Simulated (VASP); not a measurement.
Runs of VASP 6.6.1 on Ga. The structure is that of space group Pm-3m (No. 221), or close to it. The cells are those of the table. This isn't the form of Ga at room conditions, which is orthorhombic.

```tsv
task	cell	cutoff (eV)	gap on the mesh (eV)	pressure (GPa)
single point	a = 2.753 Å, 1 atom	500	none	-1.6
single point	a = 2.699 Å, 1 atom	500	none	(a)
single point	a = 2.736 Å, 1 atom	500	none	(b)
electric field gradients	a = 2.753 Å, 1 atom	400	none	-1.9
single point	a = 2.718 Å, 1 atom	500	none	0.0
electric field gradients	a = 2.736 Å, 1 atom	400	none	-1.2
single point	a = 2.681 Å, 1 atom	500	none	2.2
```

Alike in all rows: level PBE; potentials or basis VASP PAW PBE potentials, release 64 (Ga_d); no spin polarisation; k mesh 16 × 16 × 16; smearing fermi-dirac 0.08 eV.

Q: Estimate the missing entries.

A: (a) 1.1; (b) -0.8.

A k mesh can miss the band edges, and the runs leave out spin-orbit coupling on Ga.

A gap of «none» marks levels without a gap at the run's occupations.

Time and hardware: 7 timed runs behind this took 8.6 to 30 s of wall time each (median 20 s), on one MPI rank of various AMD EPYC and Intel Xeon processors. Launch command: `mpirun -np 1 vasp_std > vasp.out`. The hosts were shared with other jobs, which can slow a run.
